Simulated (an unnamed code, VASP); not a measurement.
TaSeO in VASP and in the unnamed code

INCAR

```
PREC     = Accurate       # precision mode
ENCUT    = 520            # plane-wave cutoff, eV
EDIFF    = 1E-6           # SCF threshold, eV
ISMEAR   = 0              # smearing method
SIGMA    = 0.1            # smearing width, eV
LREAL    = F              # projectors in reciprocal space
LASPH    = T              # aspherical terms in the spheres
NELM     = 200            # most SCF steps
ALGO     = Normal         # electronic algorithm
ISIF     = 2              # what is computed and relaxed
LWAVE    = F              # write WAVECAR
LCHARG   = F              # write CHGCAR
ISPIN    = 2              # spin polarisation
MAGMOM   = 1 0 0          # initial moments
LORBIT   = 11             # projections on sites
LMAXMIX  = 4              # l up to which the mixer works
LDIPOL   = T            
IDIPOL   = 3            
DIPOL    = 0.5 0.5 0.500
GGA      = PE             # functional
NBANDS   = 22             # bands
GGA_COMPAT= F            
NELMDL   = -8
```

KPOINTS

```
regular mesh
0
Gamma
  6 6 1
```

Contents of POSCAR:

```
TaSeO
1.0
    5.5498120000      0.0000000000      0.0000000000
   -2.7749060000      4.8062780000      0.0000000000
    0.0000000000      0.0000000000     14.0000000000
Ta Se O
1 1 1
Direct
    0.0000000000      0.0000000000      0.5000000000
    0.6666666700      0.3333333300      0.5000000000
    0.3333333300      0.6666666700      0.5000000000
```

Input for the unnamed code:

```yaml
crystal:
  lattice:
    - [5.549812, 0.0, 0.0]
    - [-2.774906, 4.806278, 0.0]
    - [0.0, 0.0, 14.0]
  atoms:
    - { symbol: Ta, position: [0.0, 0.0, 0.5], spin: 1.0 }
    - { symbol: Se, position: [0.66666667, 0.33333333, 0.5] }
    - { symbol: O, position: [0.33333333, 0.66666667, 0.5] }
  periodic: [true, true, false]
basis:
  ecutwfc: 420
kpoints:
  mp_grid: { grid: [6, 6, 1] }
hamiltonian:
  xc: pbe
scf:
  occupations: { method: gaussian, width: 0.1 }
  lower_state_search: "off"
output:
  forces: true
  stress: true
  eigenvalues: true
  populations: true
magnetization:
  spin_polarized: true
```

Alike in both runs: task single point; functional PBE; k mesh 6 × 6 × 1; occupations gaussian, width 0.1 eV; collinear spin.

```csv
,VASP,unnamed code
version,VASP 6.6.1,unnamed code
potentials or method,"VASP PAW PBE potentials, release 64 (Ta_pv, Se, O)","scalar-relativistic, plane waves, PAW"
plane-wave cutoff (eV),520,420
valence electrons in the cell,23,35
```

|  | VASP | unnamed code | unnamed code less VASP |
| --- | --- | --- | --- |
| gap on the k mesh at the Fermi level (eV) | none | none | - |
| net moment per atom (μB) | 0.62 | 0.33 | -0.285 |
| size of the moment on the site where the two differ most (μB) | 0.02 | 1.10 | +1.079 |

The net moments are unlike, so the other rows may belong to different states. Site moments also hang on the region over which each program counts them. A gap of «none» marks a metal or a gap that the smearing closes. VASP's potentials hold 23 valence electrons a cell and the unnamed code's 35, so a difference there can come from the potentials and not from the codes. The unnamed code's warnings: slab cell height set.

Spin-orbit coupling is off throughout.

Time and hardware:

|  | VASP | unnamed code |
| --- | --- | --- |
| wall time | not given | 42 s |
| run on | 1 core | 1 thread |
| processor | Intel Xeon 8259CL | Arm Neoverse V1 |
| launch command | `mpirun -np 1 vasp_std > vasp.out` | `dft run input.yaml --threads 1 --pin off --max-ram 2048MiB --backend cpu --events-out ev --progress --plain --runs-dir out` |

Each time is that of a single run on a host shared with other jobs, which can slow it. A run may also have computed things that aren't shown. The unnamed code was a development build.
